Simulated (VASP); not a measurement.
# Sn9Se7 (a cell with a defect) in VASP: relaxation of the atoms with PBEsol

Aim: the relaxation of the atoms of Sn9Se7 (a cell with a defect) with PBEsol.

Everything below comes from runs of VASP 6.6.1. Logs are shortened: lines on timing, memory, paths and dates and some standing lists are left out, and cuts for length are marked.

## 1. The cell of the first run

The cell holds a defect, 16 atoms: a = 8.514 Å, b = 8.514 Å, c = 8.514 Å, α = 60.00°, β = 60.00°, γ = 60.00°.

## 2. Relaxation of the atoms, PBEsol

INCAR reads:

```
PREC = Accurate
ENCUT = 450
EDIFF = 1E-7
ISMEAR = -1
SIGMA = 0.02
LREAL = F
LASPH = T
NELM = 120
ALGO = Normal
ISIF = 2
LWAVE = F
LCHARG = F
GGA = PS
IBRION = 2
NSW = 60
EDIFFG = -0.03
GGA_COMPAT = F
NELMIN = 4
```

KPOINTS reads:

```
Automatic mesh
0
Gamma
  2 2 2
```

POSCAR reads:

```
Sn9Se7
1.0
    0.0000000000      6.0200000000      6.0200000000
    6.0200000000      0.0000000000      6.0200000000
    6.0200000000      6.0200000000      0.0000000000
Sn Se
9 7
Direct
    0.0000000000      0.0000000000      0.0000000000
    0.2500000000      0.2500000000      0.2500000000
    0.0000000000      0.0000000000      0.5000000000
    0.0000000000      0.5000000000      0.0000000000
    0.0000000000      0.5000000000      0.5000000000
    0.5000000000      0.0000000000      0.0000000000
    0.5000000000      0.0000000000      0.5000000000
    0.5000000000      0.5000000000      0.0000000000
    0.5000000000      0.5000000000      0.5000000000
    0.2500000000      0.2500000000      0.7500000000
    0.2500000000      0.7500000000      0.2500000000
    0.2500000000      0.7500000000      0.7500000000
    0.7500000000      0.2500000000      0.2500000000
    0.7500000000      0.2500000000      0.7500000000
    0.7500000000      0.7500000000      0.2500000000
    0.7500000000      0.7500000000      0.7500000000
```

Potentials or basis: VASP PAW PBE potentials, release 64 (Sn_d, Se).

Launch:

```bash
$ cat potpaw_PBE.64/Sn_d/POTCAR potpaw_PBE.64/Se/POTCAR > POTCAR
$ mpirun -np 1 vasp_std > vasp.out
```

OUTCAR:

```text
PREC = Accurate
   ENCUT = 450
   EDIFF = 1E-7
   ISMEAR = -1
   LREAL = F
   LASPH = T
   NELM = 120
   ISIF = 2
   GGA = PS
   IBRION = 2
   NSW = 60
   EDIFFG = -0.03
   NELMIN = 4

 ion  position               nearest neighbor table
   1  0.000  0.000  0.000-  10 3.01  11 3.01  12 3.01  13 3.01  14 3.01  15 3.01
   2  0.250  0.250  0.250-   3 3.01   4 3.01   5 3.01   6 3.01   7 3.01   8 3.01
   3  0.000  0.000  0.500-   2 3.01  11 3.01  12 3.01  13 3.01  14 3.01  16 3.01
   4  0.000  0.500  0.000-   2 3.01  10 3.01  12 3.01  13 3.01  15 3.01  16 3.01
   5  0.000  0.500  0.500-   2 3.01  10 3.01  11 3.01  14 3.01  15 3.01  16 3.01
   6  0.500  0.000  0.000-   2 3.01  10 3.01  11 3.01  14 3.01  15 3.01  16 3.01
[... 8 lines left out ...]
  15  0.750  0.750  0.250-   1 3.01   4 3.01   5 3.01   6 3.01   7 3.01   9 3.01
  16  0.750  0.750  0.750-   3 3.01   4 3.01   5 3.01   6 3.01   7 3.01   8 3.01

  LATTYP: Found a face centered cubic cell.
 ALAT       =    12.0400000000

  Lattice vectors:

 A1 = (   0.0000000000,   6.0200000000,   6.0200000000)
 A2 = (   6.0200000000,   0.0000000000,   6.0200000000)
 A3 = (   6.0200000000,   6.0200000000,   0.0000000000)

Analysis of symmetry for initial positions (statically):
=====================================================================
 Subroutine PRICEL returns:
 Original cell was already a primitive cell.

 Routine SETGRP: Setting up the symmetry group for a
 face centered cubic supercell.

 Subroutine GETGRP returns: Found 48 space group operations
 (whereof 24 operations were pure point group operations)
 out of a pool of 48 trial point group operations.

The static configuration has the point symmetry T_d .
 The point group associated with its full space group is O_h .

Analysis of symmetry for dynamics (positions and initial velocities):
=====================================================================
 Subroutine PRICEL returns:
 Original cell was already a primitive cell.

 Routine SETGRP: Setting up the symmetry group for a
 face centered cubic supercell.

 Subroutine GETGRP returns: Found 48 space group operations
 (whereof 24 operations were pure point group operations)
 out of a pool of 48 trial point group operations.

The dynamic configuration has the point symmetry T_d .
 The point group associated with its full space group is O_h .

 Subroutine INISYM returns: Found 48 space group operations
 (whereof 24 operations are pure point group operations),
 and found     1 'primitive' translations

----------------------------------------------------------------------------------------

                                     Primitive cell

  volume of cell :     436.3344

  direct lattice vectors                    reciprocal lattice vectors
     0.000000000  6.020000000  6.020000000    -0.083056478  0.083056478  0.083056478
     6.020000000  0.000000000  6.020000000     0.083056478 -0.083056478  0.083056478
     6.020000000  6.020000000  0.000000000     0.083056478  0.083056478 -0.083056478

  length of vectors
     8.513565645  8.513565645  8.513565645     0.143858040  0.143858040  0.143858040

  position of ions in fractional coordinates (direct lattice)
     0.000000000  0.000000000  0.000000000
     0.250000000  0.250000000  0.250000000
     0.000000000  0.000000000  0.500000000
     0.000000000  0.500000000  0.000000000
     0.000000000  0.500000000  0.500000000
     0.500000000  0.000000000  0.000000000
[... 8 lines left out ...]
     0.750000000  0.750000000  0.250000000
     0.750000000  0.750000000  0.750000000

  ion indices of the primitive-cell ions
   primitive index   ion index
                 1           1
                 2           2
                 3           3
                 4           4
                 5           5
                 6           6
[... 8 lines left out ...]
                15          15
                16          16

----------------------------------------------------------------------------------------

 KPOINTS: Automatic mesh

Automatic generation of k-mesh.
 Grid dimensions read from file:
 generate k-points for:    2    2    2

 Generating k-lattice:

  Cartesian coordinates                     Fractional coordinates (reciprocal lattice)
    -0.041528239  0.041528239  0.041528239     0.500000000  0.000000000  0.000000000
     0.041528239 -0.041528239  0.041528239     0.000000000  0.500000000  0.000000000
     0.041528239  0.041528239 -0.041528239     0.000000000  0.000000000  0.500000000

  Length of vectors
     0.071929020  0.071929020  0.071929020

  Shift w.r.t. Gamma in fractional coordinates (k-lattice)
     0.000000000  0.000000000  0.000000000

 Subroutine IBZKPT returns following result:
 ===========================================

 Found      3 irreducible k-points:

 Following reciprocal coordinates:
            Coordinates               Weight
  0.000000  0.000000  0.000000      1.000000
  0.500000  0.000000  0.000000      4.000000
  0.500000  0.500000  0.000000      3.000000
   k-points           NKPTS =      3   k-points in BZ     NKDIM =      3   number of bands    NBANDS=    100
   number of dos      NEDOS =    301   number of ions     NIONS =     16
   total plane-waves  NPLWV = 216000
   dimension x,y,z NGX =    60 NGY =   60 NGZ =   60
   dimension x,y,z NGXF=   120 NGYF=  120 NGZF=  120
   ions per type =               9   7
   NGX,Y,Z   is equivalent  to a cutoff of  11.72, 11.72, 11.72 a.u.
   NGXF,Y,Z  is equivalent  to a cutoff of  23.43, 23.43, 23.43 a.u.
 SYSTEM =  unknown system
   PREC   = accura    normal or accurate (medium, high low for compatibility)
   ISTART =      0    job   : 0-new  1-cont  2-samecut
   ICHARG =      2    charge: 1-file 2-atom 10-const
   ISPIN  =      1    spin polarized calculation?
   LNONCOLLINEAR =      F non collinear calculations
   LSORBIT =      F    spin-orbit coupling
   LASPH  =      T    aspherical Exc in radial PAW
   ENCUT  =  450.0 eV  33.07 Ry    5.75 a.u.  14.73 14.73 14.73*2*pi/ulx,y,z
   NELM   =    120;   NELMIN=  4; NELMDL= -5     # of ELM steps
   EDIFF  = 0.1E-06   stopping-criterion for ELM
   LREAL  =      F    real-space projection
   EDIFFG = -.3E-01   stopping-criterion for IOM
   NSW    =     60    number of steps for IOM
   IBRION =      2    ionic relax: 0-MD 1-quasi-New 2-CG
   NFREE  =      1    steps in history (QN), initial steepest desc. (CG)
   ISIF   =      2    stress and relaxation
   ISYM   =      2    0-nonsym 1-usesym 2-fastsym
   POTIM  = 0.5000    time-step for ionic-motion
   TEBEG  =    0.0;   TEEND  =   0.0 temperature during run
   PSTRESS=    0.0 pullay stress
   NELECT =     168.0000    total number of electrons
   NUPDOWN=      -1.0000    fix difference up-down
   EMIN   =  10.00;   EMAX   =-10.00  energy-range for DOS
   EFERMI =   0.00;   METHOD = LEGACY
   ISMEAR =    -1;   SIGMA  =   0.02  broadening in eV -4-tet -1-fermi 0-gaus
   EFERMI_NEDOS =   21; number of points for ismear=-14 and -15
   IALGO  =     38    algorithm
   IMIX   =      4    mixing-type and parameters
     AMIX     =   0.40;   BMIX     =  1.00
     AMIX_MAG =   1.60;   BMIX_MAG =  1.00
  volume/ion in A,a.u.               =      27.27       184.03
  Fermi-wavevector in a.u.,A,eV,Ry     =   1.190981  2.250627 19.298984  1.418435
  Thomas-Fermi vector in A             =   2.327053
   LORBIT       =      0    0 simple, 1 ext, 2 COOP (PROOUT), +10 PAW based schemes
   GGA     = PS    functional components
   LHFCALC =     F    Hartree Fock is set to
   AEXX    =    0.0000 exact exchange contribution
   IVDW    =     0    specifies the selected vdW correction
   LEPSILON=     F    determine dielectric tensor
   LRPA    =     F    only Hartree local field effects (RPA)
 conjugate gradient relaxation of ions
 non-spin polarized calculation
  energy-cutoff  :      450.00
  volume of cell :      436.33
 maximum number of plane-waves:      9438
 NGX is ok and might be reduce to    60

 number of electron     167.9999893 magnetization

 Free energy of the ion-electron system (eV)
  ---------------------------------------------------
  ext. energy  EPLUGINS =         0.00000000
  ---------------------------------------------------
  free energy    TOTEN  =       -70.88737780 eV

  energy without entropy =      -70.85925426  energy(sigma->0) =      -70.87331603

 E-fermi :   5.5668     XC(G=0):  -9.8665

 val. band max:        5.5517961102   @ k =   0.5000   0.5000   0.0000
 cond. band min:       5.5831518509   @ k =   0.0000   0.0000   0.0000
 fundamental gap:      0.0313557407
 Fermi energy:         5.5668448994

 k-point     1 :       0.0000    0.0000    0.0000
  band No.  band energies     occupation
      1     -15.9853      2.00000
      2     -15.9853      2.00000
      3     -15.9807      2.00000
      4     -15.9807      2.00000
      5     -15.9686      2.00000
      6     -15.9686      2.00000
[... 88 lines left out ...]
     95       7.0023      0.00000
     96       7.0023      0.00000

 k-point     2 :       0.5000    0.0000    0.0000
  band No.  band energies     occupation
      1     -15.9827      2.00000
      2     -15.9827      2.00000
      3     -15.9827      2.00000
      4     -15.9827      2.00000
      5     -15.9685      2.00000
      6     -15.9685      2.00000
[... 88 lines left out ...]
     95       8.3457      0.00000
     96       8.9442      0.00000

 k-point     3 :       0.5000    0.5000    0.0000
  band No.  band energies     occupation
      1     -15.9848      2.00000
      2     -15.9831      2.00000
      3     -15.9819      2.00000
      4     -15.9804      2.00000
      5     -15.9686      2.00000
      6     -15.9686      2.00000
[... 88 lines left out ...]
     95       7.6313      0.00000
     96       8.1053      0.00000
 [bands above 96 left out]

------------------------ aborting loop because EDIFF is reached ----------------------------------------

  FORCE on cell =-STRESS in cart. coord.  units (eV):
  Direction    XX          YY          ZZ          XY          YZ          ZX
  --------------------------------------------------------------------------------------
  -------------------------------------------------------------------------------------
  Total       -6.4861435     -6.4861435     -6.4861435      0.0000000      0.0000000      0.0000000
  in kB      -23.8164852    -23.8164852    -23.8164852      0.0000000      0.0000000      0.0000000
  external PRESSURE =     -23.8164852 kB  Pullay stress =       0.0000000 kB

 VOLUME and BASIS-vectors are now :
 -----------------------------------------------------------------------------
  energy-cutoff  :      450.00
  volume of cell :      436.33
      direct lattice vectors                 reciprocal lattice vectors
     0.000000000  6.020000000  6.020000000    -0.083056478  0.083056478  0.083056478
     6.020000000  0.000000000  6.020000000     0.083056478 -0.083056478  0.083056478
     6.020000000  6.020000000  0.000000000     0.083056478  0.083056478 -0.083056478

 POSITION                                       TOTAL-FORCE (eV/Angst)
 -----------------------------------------------------------------------------------
      0.00000      0.00000      0.00000         0.000000      0.000000      0.000000
      3.01000      3.01000      3.01000         0.000000      0.000000      0.000000
      3.01000      3.01000      0.00000         0.000000      0.000000      0.013604
      3.01000      0.00000      3.01000         0.000000      0.013604      0.000000
      6.02000      3.01000      3.01000        -0.013604      0.000000      0.000000
      0.00000      3.01000      3.01000         0.013604      0.000000      0.000000
[... 8 lines left out ...]
      6.02000      6.02000      9.03000         0.000000     -0.000000      0.000000
      9.03000      9.03000      9.03000         0.000000      0.000000      0.000000
 -----------------------------------------------------------------------------------
    total drift:                               -0.000000     -0.000000      0.000000

  FREE ENERGIE OF THE ION-ELECTRON SYSTEM (eV)
  ---------------------------------------------------
  free  energy   TOTEN  =       -70.8873777967 eV

  energy  without entropy=      -70.8592542589  energy(sigma->0) =      -70.87331603

 reached required accuracy - stopping structural energy minimisation
```

It took 3.1 min on 1 thread of Intel Xeon Platinum 8124M at 3.00GHz (Skylake/Cascade Lake), shared host; peak memory 0.51 GiB.

What came out:

| Item | Value |
| --- | --- |
| Free energy | -70.8874 eV |
| Pressure after relaxing | -2.4 GPa |
| Largest force after relaxing | 0.014 eV/Å |
| Band gap on the k mesh | zero (bands 84 and 85 overlap by 0.40 eV) |

Forces in eV/Å, atoms in the order of the input:
```
Sn   0.000  0.000  0.000
Sn   0.000  0.000  0.000
Sn   0.000  0.000  0.014
Sn   0.000  0.014  0.000
Sn  -0.014  0.000  0.000
Sn   0.014  0.000  0.000
Sn   0.000 -0.014  0.000
Sn   0.000  0.000 -0.014
Sn   0.000  0.000  0.000
Se   0.000  0.000  0.000
Se   0.000  0.000  0.000
Se   0.000  0.000  0.000
Se   0.000  0.000  0.000
Se   0.000  0.000  0.000
Se   0.000  0.000  0.000
Se   0.000  0.000  0.000
```

Final structure:
```cif
data_structure
_symmetry_space_group_name_H-M 'P 1'
_symmetry_Int_Tables_number 1
_cell_length_a 8.5136
_cell_length_b 8.5136
_cell_length_c 8.5136
_cell_angle_alpha 60.000
_cell_angle_beta 60.000
_cell_angle_gamma 60.000
_cell_volume 436.33
loop_
_atom_site_label
_atom_site_type_symbol
_atom_site_fract_x
_atom_site_fract_y
_atom_site_fract_z
_atom_site_occupancy
Sn1 Sn 0.00000 0.00000 0.00000 1
Sn2 Sn 0.25000 0.25000 0.25000 1
Sn3 Sn 0.00000 0.00000 0.50000 1
Sn4 Sn 0.00000 0.50000 0.00000 1
Sn5 Sn 0.00000 0.50000 0.50000 1
Sn6 Sn 0.50000 0.00000 0.00000 1
Sn7 Sn 0.50000 0.00000 0.50000 1
Sn8 Sn 0.50000 0.50000 0.00000 1
Sn9 Sn 0.50000 0.50000 0.50000 1
Se1 Se 0.25000 0.25000 0.75000 1
Se2 Se 0.25000 0.75000 0.25000 1
Se3 Se 0.25000 0.75000 0.75000 1
Se4 Se 0.75000 0.25000 0.25000 1
Se5 Se 0.75000 0.25000 0.75000 1
Se6 Se 0.75000 0.75000 0.25000 1
Se7 Se 0.75000 0.75000 0.75000 1
```

Levels at points of the mesh, in eV from the Fermi level:
```
           k point  band 80  band 81  band 82  band 83  band 84  band 85  band 86  band 87  band 88  band 89
(0.00, 0.00, 0.00)    -0.70    -0.70     0.02     0.02     0.02     0.61     1.29     1.29     1.29     1.36
(0.50, 0.00, 0.00)    -1.90    -1.81    -0.70    -0.70    -0.45    -0.38     2.25     2.27     2.55     2.55
(0.50, 0.50, 0.00)    -0.68    -0.56    -0.41    -0.02    -0.02     0.15     1.27     1.50     1.53     1.53
```

Caveat: the k points lie up to 0.45 Å⁻¹ apart; the relaxation stopped at its first step, so nothing moved; the PAW data sets were made with another functional, which shifts forces and pressure a little; spin-orbit coupling is left out, which moves the levels of the heavy elements.

The gap in the log of VASP goes by the Fermi energy; the results here count the filled bands.